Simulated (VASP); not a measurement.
# AlN (P1) in VASP: relaxation of the atoms with PBE

Aim: the relaxation of the atoms of AlN with PBE.

All numbers are computed with VASP 6.6.1; they aren't measurements. Logs are shortened: lines on timing, memory, paths and dates and some standing lists are left out, and cuts for length are marked.

### 1 The cell of the first run

The typed cell holds 36 atoms: a = 7.387 Å, b = 7.387 Å, c = 7.387 Å, α = 78.93°, β = 78.93°, γ = 78.93°.

### 2 Relaxation of the atoms, PBE

The input, INCAR:

```
ALGO = Normal ; EDIFF = 1E-7
EDIFFG = -0.03 ; ENCUT = 520
GGA = PE ; IBRION = 2
ISIF = 2 ; ISMEAR = 0
LASPH = True ; LCHARG = False
LREAL = Auto ; LUSENCCL = False
LWAVE = False ; NELM = 60
NSW = 45 ; PREC = Accurate
SIGMA = 0.02
```

The input, KPOINTS:

```
Automatic mesh
0
Gamma
  2 2 2
  0.5 0.5 0.5
```

The input, POSCAR:

```
AlN
1.0
   -4.6953054928     -2.7108358902      5.0180193525
    4.6953054928     -2.7108358902      5.0180193525
    0.0000000000      5.4216717804      5.0180193525
Al N
18 18
Direct
    0.6174753883      0.6144622236      0.2687929605
    0.6041530959      0.2839889100      0.6132257962
    0.2702561999      0.9382580195      0.2772971540
    0.9515893314      0.2774606866      0.2714780369
    0.2741250045      0.6173590042      0.6078627762
    0.6114918415      0.9403901614      0.9442151487
    0.2778693506      0.2781791694      0.9368977779
    0.9397009362      0.9364531329      0.6122345609
    0.9416422259      0.5992330454      0.9310744580
    0.8890982265      0.5604060620      0.5613488402
    0.8861230175      0.2176418605      0.8853334835
    0.5508637050      0.8961851541      0.5501653360
    0.2263743084      0.2333523172      0.5500032986
    0.5612587386      0.5490774252      0.8881651520
    0.8907630344      0.8849638248      0.2280957628
    0.5710981008      0.2178254623      0.2270564326
    0.2143475446      0.8933197164      0.8887986478
    0.2172688632      0.5513124444      0.2129953075
    0.7443634268      0.7335273130      0.4029454337
    0.7345001977      0.4097860720      0.7334519180
    0.4133497907      0.0744337875      0.3971891819
    0.0761013546      0.4083184253      0.4086716701
    0.3949434795      0.7338265327      0.7314049882
    0.7332101811      0.0794146485      0.0702975866
    0.3994762954      0.4049269059      0.0775677089
    0.0705216639      0.0714650280      0.7414908595
    0.0718392933      0.7445848550      0.0697665204
    0.6791623059      0.3525903908      0.3440166630
    0.6811227826      0.0146477898      0.6785602220
    0.3435158886      0.6829309464      0.3458657512
    0.0118883303      0.0134888174      0.3560393159
    0.3493540167      0.3576407498      0.6786899610
    0.6853474286      0.6795050274      0.0175277566
    0.3545759095      0.0180318924      0.0149213265
    0.0137845266      0.6769445213      0.6818988972
    0.0167326071      0.3453077688      0.0202861309
```

Potentials or basis: VASP PAW PBE potentials, release 64 (Al, N).

On the command line:

```bash
$ cat potpaw_PBE.64/Al/POTCAR potpaw_PBE.64/N/POTCAR > POTCAR
$ mpirun -np 1 vasp_std > vasp.out
```

OUTCAR:

```text
EDIFF = 1E-7
   EDIFFG = -0.03
   ENCUT = 520
   GGA = PE
   IBRION = 2
   ISIF = 2
   ISMEAR = 0
   LASPH = True
   LREAL = Auto
   NELM = 60
   NSW = 45
   PREC = Accurate

 ion  position               nearest neighbor table
   1  0.617  0.614  0.269-  33 1.82  28 1.90  19 1.91  30 1.99  15 3.04   6 3.05  14 3.06  16 3.09
                             9 3.11  12 3.13  10 3.14   4 3.15   3 3.15   2 3.17  18 3.19   5 3.20
   2  0.604  0.284  0.613-  32 1.85  20 1.89  28 1.95  29 1.95  14 3.02  13 3.02  16 3.05   7 3.05
                            11 3.08  12 3.10   5 3.12  10 3.13   6 3.17   1 3.17   8 3.21   4 3.24
   3  0.270  0.938  0.277-  30 1.86  31 1.89  34 1.93  21 2.01  15 3.00   5 3.06  17 3.06   4 3.09
                            18 3.09  12 3.09   8 3.12   1 3.15   6 3.17  13 3.18   7 3.19  16 3.24
   4  0.952  0.277  0.271-  36 1.82  31 1.92  22 1.97  28 1.98  18 3.00  16 3.01  13 3.09   3 3.09
                            15 3.10   7 3.10  11 3.11   9 3.11   1 3.15  10 3.18   8 3.20   2 3.24
   5  0.274  0.617  0.608-  23 1.81  35 1.89  32 1.89  30 1.90  13 3.04  10 3.05   3 3.06   8 3.07
                             9 3.08  12 3.09  17 3.10   2 3.12   7 3.14  14 3.15  18 3.17   1 3.20
   6  0.611  0.940  0.944-  34 1.88  33 1.90  29 1.93  24 1.94   1 3.05  11 3.07  14 3.10   8 3.10
                            12 3.12  17 3.13  16 3.13  15 3.14   7 3.15   9 3.15   3 3.17   2 3.17
   7  0.278  0.278  0.937-  32 1.89  34 1.90  36 1.91  25 1.95  13 3.04  18 3.05   2 3.05  17 3.07
                             9 3.09  14 3.09   4 3.10  11 3.12   5 3.14   6 3.15   3 3.19  16 3.25
   8  0.940  0.936  0.612-  31 1.87  29 1.88  35 1.89  26 1.98  10 2.98  15 3.03   5 3.07  12 3.07
                            17 3.08   9 3.08  11 3.09   6 3.10   3 3.12   4 3.20   2 3.21  13 3.25
   9  0.942  0.599  0.931-  35 1.83  36 1.88  33 1.90  27 2.08  10 2.91  14 2.99  11 3.02   8 3.08
[... 23 lines left out ...]
  23  0.395  0.734  0.731-   5 1.81  17 1.96  12 1.97  14 2.00
  24  0.733  0.079  0.070-  16 1.81  11 1.87   6 1.94  15 2.00
[... 10 lines left out ...]
  35  0.014  0.677  0.682-  10 1.82   9 1.83   5 1.89   8 1.89
  36  0.017  0.345  0.020-   4 1.82   9 1.88   7 1.91  11 1.97

  LATTYP: Found a trigonal (rhomboedric) cell.
 ALAT       =     7.3874923429
 COS(alpha) =     0.1920888226

  Lattice vectors:

 A1 = (  -4.6953054928,  -2.7108358902,   5.0180193525)
 A2 = (   4.6953054928,  -2.7108358902,   5.0180193525)
 A3 = (   0.0000000000,   5.4216717804,   5.0180193525)

Analysis of symmetry for initial positions (statically):
=====================================================================
 Subroutine PRICEL returns:
 Original cell was already a primitive cell.

 Routine SETGRP: Setting up the symmetry group for a
 trigonal (rhombohedral) supercell.

 Subroutine GETGRP returns: Found  1 space group operations
 (whereof  1 operations were pure point group operations)
 out of a pool of 12 trial point group operations.

The static configuration has the point symmetry C_1 .

Analysis of symmetry for dynamics (positions and initial velocities):
=====================================================================
 Subroutine PRICEL returns:
 Original cell was already a primitive cell.

 Routine SETGRP: Setting up the symmetry group for a
 trigonal (rhombohedral) supercell.

 Subroutine GETGRP returns: Found  1 space group operations
 (whereof  1 operations were pure point group operations)
 out of a pool of 12 trial point group operations.

The dynamic configuration has the point symmetry C_1 .

 Subroutine INISYM returns: Found  1 space group operations
 (whereof  1 operations are pure point group operations),
 and found     1 'primitive' translations

----------------------------------------------------------------------------------------

                                     Primitive cell

  volume of cell :     383.2222

  direct lattice vectors                    reciprocal lattice vectors
    -4.695305493 -2.710835890  5.018019352    -0.106489344 -0.061481651  0.066427271
     4.695305493 -2.710835890  5.018019352     0.106489344 -0.061481651  0.066427271
     0.000000000  5.421671780  5.018019352     0.000000000  0.122963302  0.066427271

  length of vectors
     7.387492343  7.387492343  7.387492343     0.139758921  0.139758921  0.139758921

  position of ions in fractional coordinates (direct lattice)
     0.617475388  0.614462224  0.268792961
     0.604153096  0.283988910  0.613225796
     0.270256200  0.938258019  0.277297154
     0.951589331  0.277460687  0.271478037
     0.274125005  0.617359004  0.607862776
     0.611491841  0.940390161  0.944215149
[... 28 lines left out ...]
     0.013784527  0.676944521  0.681898897
[... 67 lines left out ...]
 Following reciprocal coordinates:
            Coordinates               Weight
  0.250000  0.250000  0.250000      2.000000
 -0.250000  0.250000  0.250000      2.000000
  0.250000 -0.250000  0.250000      2.000000
  0.250000  0.250000 -0.250000      2.000000
   k-points           NKPTS =      4   k-points in BZ     NKDIM =      4   number of bands    NBANDS=     91
   number of dos      NEDOS =    301   number of ions     NIONS =     36
   total plane-waves  NPLWV = 175616
   dimension x,y,z NGX =    56 NGY =   56 NGZ =   56
   dimension x,y,z NGXF=   112 NGYF=  112 NGZF=  112
   ions per type =              18  18
   NGX,Y,Z   is equivalent  to a cutoff of  12.60, 12.60, 12.60 a.u.
   NGXF,Y,Z  is equivalent  to a cutoff of  25.20, 25.20, 25.20 a.u.
 SYSTEM =  unknown system
   PREC   = accura    normal or accurate (medium, high low for compatibility)
   ISTART =      0    job   : 0-new  1-cont  2-samecut
   ICHARG =      2    charge: 1-file 2-atom 10-const
   ISPIN  =      1    spin polarized calculation?
   LNONCOLLINEAR =      F non collinear calculations
   LSORBIT =      F    spin-orbit coupling
   LASPH  =      T    aspherical Exc in radial PAW
   ENCUT  =  520.0 eV  38.22 Ry    6.18 a.u.  13.74 13.74 13.74*2*pi/ulx,y,z
   NELM   =     60;   NELMIN=  2; NELMDL= -5     # of ELM steps
   EDIFF  = 0.1E-06   stopping-criterion for ELM
   LREAL  =      T    real-space projection
   EDIFFG = -.3E-01   stopping-criterion for IOM
   NSW    =     45    number of steps for IOM
   IBRION =      2    ionic relax: 0-MD 1-quasi-New 2-CG
   NFREE  =      1    steps in history (QN), initial steepest desc. (CG)
   ISIF   =      2    stress and relaxation
   ISYM   =      2    0-nonsym 1-usesym 2-fastsym
   POTIM  = 0.5000    time-step for ionic-motion
   TEBEG  =    0.0;   TEEND  =   0.0 temperature during run
   PSTRESS=    0.0 pullay stress
   NELECT =     144.0000    total number of electrons
   NUPDOWN=      -1.0000    fix difference up-down
   EMIN   =  10.00;   EMAX   =-10.00  energy-range for DOS
   EFERMI =   0.00;   METHOD = LEGACY
   ISMEAR =     0;   SIGMA  =   0.02  broadening in eV -4-tet -1-fermi 0-gaus
   EFERMI_NEDOS =   21; number of points for ismear=-14 and -15
   IALGO  =     38    algorithm
   IMIX   =      4    mixing-type and parameters
     AMIX     =   0.40;   BMIX     =  1.00
     AMIX_MAG =   1.60;   BMIX_MAG =  1.00
  volume/ion in A,a.u.               =      10.65        71.84
  Fermi-wavevector in a.u.,A,eV,Ry     =   1.181351  2.232429 18.988142  1.395589
  Thomas-Fermi vector in A             =   2.317626
   LORBIT       =      0    0 simple, 1 ext, 2 COOP (PROOUT), +10 PAW based schemes
   GGA     = PE    functional components
   LHFCALC =     F    Hartree Fock is set to
   AEXX    =    0.0000 exact exchange contribution
   IVDW    =     0    specifies the selected vdW correction
   LEPSILON=     F    determine dielectric tensor
   LRPA    =     F    only Hartree local field effects (RPA)
 conjugate gradient relaxation of ions
 non-spin polarized calculation
 Gauss-broadening in eV      SIGMA  =   0.02
  energy-cutoff  :      520.00
  volume of cell :      383.22
 maximum number of plane-waves:     10309
 NGX is ok and might be reduce to    54

--------------------------------------- Ionic step        1  -------------------------------------------

 number of electron     144.0000004 magnetization

 Free energy of the ion-electron system (eV)
  ---------------------------------------------------
  ext. energy  EPLUGINS =         0.00000000
  ---------------------------------------------------
  free energy    TOTEN  =      -266.42027194 eV

  energy without entropy =     -266.42027194  energy(sigma->0) =     -266.42027194

------------------------ aborting loop because EDIFF is reached ----------------------------------------

  FORCE on cell =-STRESS in cart. coord.  units (eV):
  Direction    XX          YY          ZZ          XY          YZ          ZX
  --------------------------------------------------------------------------------------
  -------------------------------------------------------------------------------------
  Total        1.4947375      4.4446804      1.6070524      0.7394974      1.0873041      0.6366357
  in kB        6.2492061     18.5823422      6.7187727      3.0916945      4.5458066      2.6616496
  external PRESSURE =      10.5167737 kB  Pullay stress =       0.0000000 kB
[... 191 lines left out ...]
  FREE ENERGIE OF THE ION-ELECTRON SYSTEM (eV)
  ---------------------------------------------------
  free  energy   TOTEN  =      -267.8035742443 eV

  energy  without entropy=     -267.8035742443  energy(sigma->0) =     -267.80357424

[... ionic steps 4 to 11 ...]

--------------------------------------- Ionic step       12  -------------------------------------------

 number of electron     144.0000002 magnetization

------------------------ aborting loop because EDIFF is reached ----------------------------------------
[... 135 lines left out ...]
--------------------------------------- Ionic step       14  -------------------------------------------

 number of electron     144.0000003 magnetization

 Free energy of the ion-electron system (eV)
  ---------------------------------------------------
  ext. energy  EPLUGINS =         0.00000000
  ---------------------------------------------------
  free energy    TOTEN  =      -268.02004720 eV

  energy without entropy =     -268.02004720  energy(sigma->0) =     -268.02004720

 E-fermi :   5.9156     XC(G=0): -10.8269

 val. band max:        5.7513462046   @ k =  -0.2500   0.2500   0.2500
 cond. band min:      10.9752699694   @ k =   0.2500  -0.2500   0.2500
 fundamental gap:      5.2239237648
 Fermi energy:         5.9155508864

 k-point     1 :       0.2500    0.2500    0.2500
  band No.  band energies     occupation
      1      -8.8716      2.00000
      2      -7.8709      2.00000
      3      -7.8706      2.00000
      4      -7.8701      2.00000
      5      -7.4369      2.00000
      6      -7.4304      2.00000
[... 337 lines left out ...]
     83      12.4370      0.00000
     84      12.4377      0.00000
 [bands above 84 left out]

------------------------ aborting loop because EDIFF is reached ----------------------------------------

  FORCE on cell =-STRESS in cart. coord.  units (eV):
  Direction    XX          YY          ZZ          XY          YZ          ZX
  --------------------------------------------------------------------------------------
  -------------------------------------------------------------------------------------
  Total       -0.6842232     -0.6610595     -0.5177132      0.0071758      0.0006757      0.0032978
  in kB       -2.8606040     -2.7637608     -2.1644580      0.0300004      0.0028250      0.0137876
  external PRESSURE =      -2.5962742 kB  Pullay stress =       0.0000000 kB
[... 51 lines left out ...]
  FREE ENERGIE OF THE ION-ELECTRON SYSTEM (eV)
  ---------------------------------------------------
  free  energy   TOTEN  =      -268.0200472001 eV

  energy  without entropy=     -268.0200472001  energy(sigma->0) =     -268.02004720

 reached required accuracy - stopping structural energy minimisation
```

Wall time 14 min (1 × NVIDIA H100 80GB with 1 thread of AMD EPYC 7R13 (Zen 3), shared host); peak memory 1.5 GiB.

What came out:

```yaml
Free_energy: -268.0200 eV
Energy_gained_by_relaxing: 44.4 meV/atom
Ionic_steps: 14
Pressure_after_relaxing: -0.3 GPa
Largest_force_after_relaxing: 0.021 eV/Å
Band_gap_on_the_k_mesh: 5.22 eV
```

Forces in eV/Å, atoms in the order of the input:
```
Al   0.011 -0.004  0.007
Al   0.007 -0.001  0.001
Al  -0.005 -0.011  0.001
Al  -0.001  0.004  0.003
Al   0.000 -0.005 -0.004
Al   0.005  0.008  0.002
Al  -0.003  0.007 -0.001
Al  -0.005  0.009  0.000
Al  -0.005  0.005 -0.006
Al   0.000  0.004 -0.008
Al   0.006 -0.005 -0.001
Al  -0.005  0.001 -0.006
Al  -0.015 -0.012 -0.001
Al   0.003  0.011  0.003
Al   0.009 -0.003 -0.009
Al   0.005  0.010 -0.017
Al  -0.004 -0.006  0.005
Al   0.006  0.002  0.004
N    0.004 -0.010  0.003
N   -0.007  0.010 -0.005
N   -0.004  0.001  0.000
N   -0.004  0.000 -0.011
N    0.002  0.005  0.018
N   -0.006 -0.006 -0.002
N   -0.007  0.002  0.001
N    0.005 -0.001 -0.006
N    0.005 -0.002  0.018
N   -0.001  0.004 -0.008
N    0.005 -0.002 -0.001
N    0.002 -0.005  0.001
N    0.002  0.006 -0.001
N   -0.002  0.001 -0.005
N   -0.005 -0.015  0.001
N    0.000  0.007  0.007
N    0.001 -0.004  0.017
N    0.001 -0.005  0.001
```

The path:
| step | energy change (eV) | largest force (eV/Å) | pressure (GPa) |
| --- | --- | --- | --- |
| 1 | 0.0000 | 2.6371 | 1.05 |
| 2 | -1.1778 | 1.6376 | -0.02 |
| 3 | -1.3833 | 0.8563 | -0.19 |
| 4 | -1.5323 | 0.4388 | -0.25 |
| 5 | -1.5408 | 0.3539 | -0.27 |
| 6 | -1.5797 | 0.1770 | -0.26 |
| 7 | -1.5821 | 0.2280 | -0.26 |
| 8 | -1.5940 | 0.1027 | -0.26 |
| 9 | -1.5947 | 0.1163 | -0.26 |
| 10 | -1.5979 | 0.0590 | -0.26 |
| 11 | -1.5980 | 0.0661 | -0.26 |
| 12 | -1.5993 | 0.0342 | -0.26 |
| 13 | -1.5993 | 0.0378 | -0.26 |
| 14 | -1.5998 | 0.0207 | -0.26 |

Final structure:
```
Al N
1.0
    -4.69531   -2.71084    5.01802
     4.69531   -2.71084    5.01802
     0.00000    5.42167    5.01802
Al N
18 18
Cartesian
  0.0025 -1.8147 7.5156
  -1.5630 0.8957 7.5164
  3.1329 -1.8156 7.5159
  -3.1277 -1.8161 7.5161
  1.5683 0.8957 7.5154
  1.5677 0.8957 12.5335
  0.0029 3.6058 7.5155
  0.0028 -1.8162 12.5335
  -1.5615 0.8955 12.5327
  -1.5623 -0.9123 10.0250
  -3.1277 1.7999 10.0245
  1.5691 -0.9123 10.0248
  0.0040 1.7998 5.0073
  0.0031 1.7977 10.0242
  0.0019 -3.6220 10.0248
  -1.5621 -0.9125 5.0085
  3.1329 1.7997 10.0235
  1.5672 -0.9122 5.0063
  0.0030 -1.8147 9.4302
  -1.5624 0.8948 9.4310
  -1.5610 0.8949 4.4128
  1.5682 0.8952 4.4131
  1.5683 0.8946 9.4289
  -3.1273 -1.8145 4.4125
  0.0028 -1.8163 4.4122
  0.0028 3.6066 4.4123
  3.1326 -1.8150 4.4104
  -1.5628 -0.9118 6.9227
  -3.1279 1.7991 6.9215
  1.5679 -0.9115 6.9210
  0.0026 1.7983 1.9034
  0.0028 1.7987 6.9219
  0.0034 -3.6214 6.9208
  -1.5622 -0.9122 1.9022
  3.1334 1.7991 6.9204
  1.5679 -0.9117 1.9031
```

Caveat: a shifted mesh leaves out Γ, where band edges can lie.
